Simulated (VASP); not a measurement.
TiSi (CsCl type):

```
Ti Si
1.0
     2.47177    0.00000    0.00000
     0.00000    2.47177    0.00000
     0.00000    0.00000    2.47177
Ti Si
1 1
Direct
  0.00000 0.00000 0.00000
  0.50000 0.50000 0.50000
```

Base run:

| Item | Value |
| --- | --- |
| Program | VASP 6.6.1 |
| Functional | PBE |
| Potentials or basis | VASP PAW PBE potentials, release 64 (Ti_sv, Si) |
| Cutoff | 500 eV |
| k mesh | 14 × 14 × 14 |
| Occupations | fermi-dirac, width 0.05 eV |
| Spin | no spin polarisation |

Its results: band gap on the k mesh zero (bands 8 and 9 overlap by 4.77 eV); pressure 323.7 GPa.

Problem. The run is repeated on the same cell with these changes: functional from PBE to LDA; potentials or basis from VASP PAW PBE potentials, release 64 (Ti_sv, Si) to VASP PAW LDA potentials, release 64 (Ti_sv, Si). What comes out?

Solution. Band gap on the k mesh zero (bands 8 and 9 overlap by 4.75 eV); pressure 300.4 GPa.

Caveats: the cell stands under pressure.

Wall-clock times with 2 atoms in the input: LDA single point, 20 s on one MPI rank of Intel Xeon 8481C; PBE single point, 39 s on one MPI rank of Intel Xeon (Emerald Rapids). The times give a sense of scale, and aren't a controlled comparison. The hosts were shared, so the times are rough.
